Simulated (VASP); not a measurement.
Wanted: the native input for a VASP 6.6.1 run.

- Task: single point
- Functional: PBE
- Potentials or basis: VASP PAW PBE potentials, release 64 (Cd, Se)
- Cutoff: 500 eV
- k mesh: 4 × 4 × 3
- Occupations: gaussian, width 0.2 eV
- Spin: no spin polarisation
- Dipole correction: no
- Further INCAR settings: ALGO = Normal; EDIFF = 1e-06; NBANDS = 29

The structure of Cd2Se3 lies in POSCAR:

```
Cd2Se3
1.0
    2.7668452763     -5.0294662567      0.0000000000
    2.7668452763      5.0294662567      0.0000000000
    0.0000000000      0.0000000000      5.4939610212
Cd Se
2 3
Direct
    0.0000000000      0.5000000000      0.0000000000
    0.5000000000      0.0000000000      0.0000000000
    0.2373293232      0.7626706768      0.5000000000
    0.7626706768      0.2373293232      0.5000000000
    0.5000000000      0.5000000000      0.5000000000
```

The cell was generated, and may not be a known phase.

These files were run (other wordings do the same):

INCAR

```
  PREC = Accurate
  ENCUT = 500
  EDIFF = 1E-6
  ISMEAR = 0
  SIGMA = 0.2
  LREAL = F
  LASPH = T
  NELM = 120
  ALGO = Normal
  ISIF = 2
  LWAVE = F
  LCHARG = T
  GGA = PE
  LELF = T
  LVHAR = T
  NBANDS = 29
  GGA_COMPAT = F
```

KPOINTS

```
regular mesh
0
Gamma
  4 4 3
```

Potentials or basis: VASP PAW PBE potentials, release 64 (Cd, Se).

Run with:

```bash
$ cat potpaw_PBE.64/Cd/POTCAR potpaw_PBE.64/Se/POTCAR > POTCAR
$ mpirun -np 1 vasp_std > vasp.out
```

It gave:

```
Pressure               : 0.0 GPa
Largest force          : 0.005 eV/Å
Band gap on the k mesh : zero (bands 21 and 22 overlap by 0.96 eV)
```

Caveat: the k points lie up to 0.38 Å⁻¹ apart, too coarse for converged energies and pressures of a metal.

It took 86 s on 1 thread of Intel Xeon 8481C, on a shared host, peak memory 0.26 GiB.
